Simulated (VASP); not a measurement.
# LiH (Pm-3m) in VASP: G0W0 quasiparticle levels with PBE

Aim: the G0W0 quasiparticle levels of LiH with PBE.

All numbers are computed with VASP 6.6.1; they aren't measurements. Logs are shortened: lines on timing, memory, paths and dates and some standing lists are left out, and cuts for length are marked.

### Step 1. The cell of the first run

It takes space group Pm-3m (No. 221, cubic). Conventional cell: a = 2.502 Å, b = 2.502 Å, c = 2.502 Å, α = 90.00°, β = 90.00°, γ = 90.00°. Within 2.9 Å of Li (site symmetry m-3m) lie 8 H at 2.17 Å and 6 Li at 2.50 Å. Within 2.9 Å of H (site symmetry m-3m) lie 8 Li at 2.17 Å and 6 H at 2.50 Å.

### Step 2. G0W0 quasiparticle levels, PBE

Contents of POSCAR:

```
LiH
1.0
    2.5016587116      0.0000000000      0.0000000000
    0.0000000000      2.5016587116      0.0000000000
    0.0000000000      0.0000000000      2.5016587116
Li H
1 1
Direct
    0.0000000000      0.0000000000      0.0000000000
    0.5000000000      0.5000000000      0.5000000000
```

Contents of INCAR.step1:

```
  PREC = Accurate
  ENCUT = 500
  EDIFF = 1E-8
  ISMEAR = 0
  SIGMA = 0.01
  LREAL = False
  LASPH = True
  NELM = 60
  ALGO = Normal
  LWAVE = True
  LCHARG = False
  GGA = PE
```

Contents of INCAR.step2:

```
  PREC = Accurate
  ENCUT = 500
  EDIFF = 1E-8
  ISMEAR = 0
  SIGMA = 0.01
  LREAL = False
  LASPH = True
  NELM = 1
  ALGO = Exact
  LWAVE = True
  LCHARG = False
  GGA = PE
  NBANDS = 59
  LOPTICS = True
  ISTART = 1
```

Contents of INCAR.step3:

```
  PREC = Accurate
  ENCUT = 500
  EDIFF = 1E-8
  ISMEAR = 0
  SIGMA = 0.01
  LREAL = False
  LASPH = True
  ALGO = EVGW0
  LWAVE = False
  LCHARG = False
  GGA = PE
  NELMGW = 1
  NBANDS = 59
  ENCUTGW = 140.0
  NOMEGA = 96
  PRECFOCK = Fast
  ISTART = 1
  NBANDSGW = 9
  OMEGAMAX = 20
```

Contents of KPOINTS:

```
regular mesh
0
Gamma
  6 6 6
```

Potentials or basis: VASP PAW PBE potentials, release 64 (Li_GW, H_GW).

Started as:

```console
> cat potpaw_PBE.64/Li_GW/POTCAR potpaw_PBE.64/H_GW/POTCAR > POTCAR
> cp INCAR.step1 INCAR
> mpirun -np 1 vasp_std > vasp.out
> cp INCAR.step2 INCAR
> mpirun -np 1 vasp_std > vasp.out
> cp INCAR.step3 INCAR
> mpirun -np 1 vasp_std > vasp.out
```

OUTCAR:

```text
PREC = Accurate
   ENCUT = 500
   EDIFF = 1E-8
   ISMEAR = 0
   LREAL = False
   LASPH = True
   GGA = PE
   NELMGW = 1
   ENCUTGW = 140.0
   PRECFOCK = Fast
   ISTART = 1

 ion  position               nearest neighbor table
   1  0.000  0.000  0.000-   2 2.17   2 2.17   2 2.17   2 2.17   2 2.17   2 2.17   2 2.17   2 2.17

   2  0.500  0.500  0.500-   1 2.17   1 2.17   1 2.17   1 2.17   1 2.17   1 2.17   1 2.17   1 2.17

  LATTYP: Found a simple cubic cell.
 ALAT       =     2.5016587116

  Lattice vectors:

 A1 = (   2.5016587116,   0.0000000000,   0.0000000000)
 A2 = (   0.0000000000,   2.5016587116,   0.0000000000)
 A3 = (   0.0000000000,   0.0000000000,   2.5016587116)

Analysis of symmetry for initial positions (statically):
=====================================================================
 Subroutine PRICEL returns:
 Original cell was already a primitive cell.

 Routine SETGRP: Setting up the symmetry group for a
 simple cubic supercell.

 Subroutine GETGRP returns: Found 48 space group operations
 (whereof 48 operations were pure point group operations)
 out of a pool of 48 trial point group operations.

The static configuration has the point symmetry O_h .

Analysis of symmetry for dynamics (positions and initial velocities):
=====================================================================
 Subroutine PRICEL returns:
 Original cell was already a primitive cell.

 Routine SETGRP: Setting up the symmetry group for a
 simple cubic supercell.

 Subroutine GETGRP returns: Found 48 space group operations
 (whereof 48 operations were pure point group operations)
 out of a pool of 48 trial point group operations.

The dynamic configuration has the point symmetry O_h .

 Subroutine INISYM returns: Found 48 space group operations
 (whereof 48 operations are pure point group operations),
 and found     1 'primitive' translations

----------------------------------------------------------------------------------------

                                     Primitive cell

  volume of cell :      15.6561

  direct lattice vectors                    reciprocal lattice vectors
     2.501658712  0.000000000  0.000000000     0.399734782  0.000000000  0.000000000
     0.000000000  2.501658712  0.000000000     0.000000000  0.399734782  0.000000000
     0.000000000  0.000000000  2.501658712     0.000000000  0.000000000  0.399734782

  length of vectors
     2.501658712  2.501658712  2.501658712     0.399734782  0.399734782  0.399734782

  position of ions in fractional coordinates (direct lattice)
     0.000000000  0.000000000  0.000000000
     0.500000000  0.500000000  0.500000000

  ion indices of the primitive-cell ions
   primitive index   ion index
                 1           1
                 2           2

----------------------------------------------------------------------------------------

 KPOINTS: regular mesh

Automatic generation of k-mesh.
 Grid dimensions read from file:
 generate k-points for:    6    6    6

 Generating k-lattice:

  Cartesian coordinates                     Fractional coordinates (reciprocal lattice)
     0.066622464  0.000000000  0.000000000     0.166666667  0.000000000  0.000000000
     0.000000000  0.066622464  0.000000000     0.000000000  0.166666667  0.000000000
     0.000000000  0.000000000  0.066622464     0.000000000  0.000000000  0.166666667

  Length of vectors
     0.066622464  0.066622464  0.066622464

  Shift w.r.t. Gamma in fractional coordinates (k-lattice)
     0.000000000  0.000000000  0.000000000

 Subroutine IBZKPT returns following result:
 ===========================================

 Found     20 irreducible k-points:

 Following reciprocal coordinates:
            Coordinates               Weight
  0.000000  0.000000  0.000000      1.000000
  0.166667  0.000000  0.000000      6.000000
  0.333333  0.000000  0.000000      6.000000
  0.500000  0.000000  0.000000      3.000000
  0.166667  0.166667  0.000000     12.000000
  0.333333  0.166667  0.000000     24.000000
[... 12 lines left out ...]
  0.500000  0.500000  0.333333      6.000000
  0.500000  0.500000  0.500000      1.000000
   k-points           NKPTS =     20   k-points in BZ     NKDIM =    216   number of bands    NBANDS=     59
   number of dos      NEDOS =    301   number of ions     NIONS =      2
   total plane-waves  NPLWV =   5832
   dimension x,y,z NGX =    18 NGY =   18 NGZ =   18
   dimension x,y,z NGXF=    36 NGYF=   36 NGZF=   36
   ions per type =               1   1
   NGX,Y,Z   is equivalent  to a cutoff of  11.96, 11.96, 11.96 a.u.
   NGXF,Y,Z  is equivalent  to a cutoff of  23.92, 23.92, 23.92 a.u.
 SYSTEM =  unknown system
   PREC   = accura    normal or accurate (medium, high low for compatibility)
   ISTART =      1    job   : 0-new  1-cont  2-samecut
   ICHARG =      0    charge: 1-file 2-atom 10-const
   ISPIN  =      1    spin polarized calculation?
   LNONCOLLINEAR =      F non collinear calculations
   LSORBIT =      F    spin-orbit coupling
   LASPH  =      T    aspherical Exc in radial PAW
   ENCUT  =  500.0 eV  36.75 Ry    6.06 a.u.   4.56  4.56  4.56*2*pi/ulx,y,z
   NELM   =     60;   NELMIN=  2; NELMDL=  0     # of ELM steps
   EDIFF  = 0.1E-07   stopping-criterion for ELM
   LREAL  =      F    real-space projection
   EDIFFG = 0.1E-06   stopping-criterion for IOM
   NSW    =      0    number of steps for IOM
   IBRION =     -1    ionic relax: 0-MD 1-quasi-New 2-CG
   NFREE  =      0    steps in history (QN), initial steepest desc. (CG)
   ISIF   =      0    stress and relaxation
   ISYM   =      3    0-nonsym 1-usesym 2-fastsym
   POTIM  = 0.5000    time-step for ionic-motion
   TEBEG  =    0.0;   TEEND  =   0.0 temperature during run
   PSTRESS=    0.0 pullay stress
   NELECT =       2.0000    total number of electrons
   NUPDOWN=      -1.0000    fix difference up-down
   EMIN   =  10.00;   EMAX   =-10.00  energy-range for DOS
   EFERMI =   0.00;   METHOD = LEGACY
   ISMEAR =     0;   SIGMA  =   0.01  broadening in eV -4-tet -1-fermi 0-gaus
   EFERMI_NEDOS =   21; number of points for ismear=-14 and -15
   IALGO  =     38    algorithm
   IMIX   =      4    mixing-type and parameters
     AMIX     =   0.40;   BMIX     =  1.00
     AMIX_MAG =   1.60;   BMIX_MAG =  1.00
  volume/ion in A,a.u.               =       7.83        52.83
  Fermi-wavevector in a.u.,A,eV,Ry     =   0.824499  1.558077  9.249220  0.679799
  Thomas-Fermi vector in A             =   1.936194
   LORBIT       =      0    0 simple, 1 ext, 2 COOP (PROOUT), +10 PAW based schemes
   GGA     = PE    functional components
   LHFCALC =     T    Hartree Fock is set to
   PRECFOCK=fast      Normal, Fast or Accurate (Low or Medium for compatibility)
   ENCUT4O =  -1.0   cutoff for four orbital integrals eV
   NKREDX  =     1    reduce k-point grid by
   NKREDY  =     1    reduce k-point grid by
   NKREDZ  =     1    reduce k-point grid by
   AEXX    =    1.0000 exact exchange contribution
   HFSCREEN=    0.0000 screening length (either q_TF or 0.3 A-1)
   HFSCREENC=   0.0000 screening length for correlation (either q_TF or 0.3 A-1)
   ENCUTFOCK=  -1.0 apply spherical cutoff to Coloumb kernel
   IVDW    =     0    specifies the selected vdW correction
   LEPSILON=     F    determine dielectric tensor
   LRPA    =     F    only Hartree local field effects (RPA)
   LRPAFORCE           =     F    calculate RPA forces
   ENCUTGW             = 140.0    cutoff for response function in eV
   ENCUTGWSOFT         = 112.0    soft cutoff for Coulomb kernel in GW response function in eV
   ENCUTLF             =  -1.0    cutoff for local field effects
   NELMGW              =     1    number of iterations in solving QP/BSE equation
   NELMHF              =     1    number of iterations in the inner HF iteration
   NKREDLFX            =     1    NKREDLFY  =   1   NKREDLFZ  =   1
 non-spin polarized calculation
 Gauss-broadening in eV      SIGMA  =   0.01
  energy-cutoff  :      500.00
  volume of cell :       15.66
 maximum number of plane-waves:       432
  NGX = 12; NGY = 12; NGZ = 12
   NGX =  9   NGY =  9   NGZ =  9
 maximum number of plane-waves:        69
 NGX is ok and might be reduce to    10

 QP shifts <psi_nk| G(iteration)W_0 |psi_nk>: iteration 1
 for sc-GW calculations column KS-energies equals QP-energies in previous step
 and V_xc(KS)=  KS-energies - (<T + V_ion + V_H > + <T+V_H+V_ion>^1  + <V_x>^1)

 k-point   1 :       0.0000    0.0000    0.0000
  band No.  KS-energies  QP-energies   sigma(KS)   V_xc(KS)     V^pw_x(r,r')   Z            occupation Imag(sigma)

      1      -8.1330      -9.3565     -11.2514      -9.4107     -15.2458       0.6647       2.0000       0.3150
      2      12.7095      13.4491      -6.8230      -7.8209      -1.5592       0.7412       0.0000      -0.5275
      3      12.7095      13.4491      -6.8230      -7.8209      -1.5592       0.7412       0.0000      -0.5275
      4      12.7095      13.4491      -6.8230      -7.8209      -1.5592       0.7412       0.0000      -0.5275
      5      13.2834      13.7076     -10.2837     -10.9063      -3.8260       0.6813       0.0000      -0.8524
      6      15.8463      16.0155      -7.1137      -7.3095      -1.2859       0.8637       0.0000      -1.6942
      7      15.8463      16.0155      -7.1137      -7.3095      -1.2859       0.8637       0.0000      -1.6942
      8      32.4343      34.4317      -6.8476      -9.3330      -1.3392       0.8037       0.0000      -1.8865
      9      32.4343      34.4317      -6.8476      -9.3330      -1.3392       0.8037       0.0000      -1.8865

 k-point   2 :       0.1667    0.0000    0.0000
  band No.  KS-energies  QP-energies   sigma(KS)   V_xc(KS)     V^pw_x(r,r')   Z            occupation Imag(sigma)

      1      -7.7160      -8.9392     -11.2808      -9.4505     -15.0531       0.6683       2.0000       0.2732
      2       7.7677       8.2968      -7.2327      -7.9531      -2.3417       0.7345       0.0000      -0.2220
      3      13.2017      13.6739      -9.6737     -10.3662      -3.4136       0.6819       0.0000      -0.7895
      4      13.3298      14.0580      -6.8308      -7.8106      -1.4941       0.7432       0.0000      -0.6058
      5      13.3298      14.0580      -6.8308      -7.8106      -1.4941       0.7432       0.0000      -0.6058
      6      16.5176      16.7259      -7.0398      -7.3028      -1.2499       0.7922       0.0000      -1.6928
      7      21.8115      22.6432      -6.6214      -7.6008      -1.0327       0.8493       0.0000      -1.8980
      8      28.8928      30.7766      -6.5347      -8.6556      -1.2955       0.8882       0.0000      -2.0967
      9      28.8928      30.7766      -6.5347      -8.6556      -1.2955       0.8882       0.0000      -2.0967
[... 222 lines left out ...]
 k-point  20 :       0.5000    0.5000    0.5000
  band No.  KS-energies  QP-energies   sigma(KS)   V_xc(KS)     V^pw_x(r,r')   Z            occupation Imag(sigma)

      1       0.7538      -0.2343     -13.6462     -12.3577     -14.6446       0.7669       2.0000       0.0366
      2       7.1468       7.8204      -6.2097      -7.1229      -1.3204       0.7375       0.0000      -0.1551
      3       7.1468       7.8204      -6.2097      -7.1229      -1.3204       0.7375       0.0000      -0.1551
      4       7.1468       7.8204      -6.2097      -7.1229      -1.3204       0.7375       0.0000      -0.1551
      5       9.4942       9.9488      -7.6463      -8.2399      -3.0159       0.7656       0.0000      -0.3047
      6       9.4942       9.9488      -7.6463      -8.2399      -3.0159       0.7656       0.0000      -0.3047
      7       9.4942       9.9488      -7.6463      -8.2399      -3.0159       0.7656       0.0000      -0.3047
      8      22.2975      23.0923      -6.4508      -7.4134      -0.6622       0.8256       0.0000      -1.6004
      9      45.7332      48.8255      -7.2080     -10.8595      -1.9186       0.8469       0.0000      -4.0125
```

Wall time 2.8 min (1 thread of Intel Xeon 8259CL, shared host); peak memory 0.27 GiB.

What came out:

- Quasiparticle gap: 2.15 eV
- Least direct quasiparticle gap: 6.08 eV
- Band gap of the starting levels on the mesh: 0.67 eV
- Least direct gap of the starting levels on the mesh: 4.21 eV

Caveat: the k points lie up to 0.42 Å⁻¹ apart; bands, screening cutoff and mesh are small and nothing is extrapolated, so the quasiparticle values aren't converged; the structure was generated, so it needn't be the stable form of LiH.
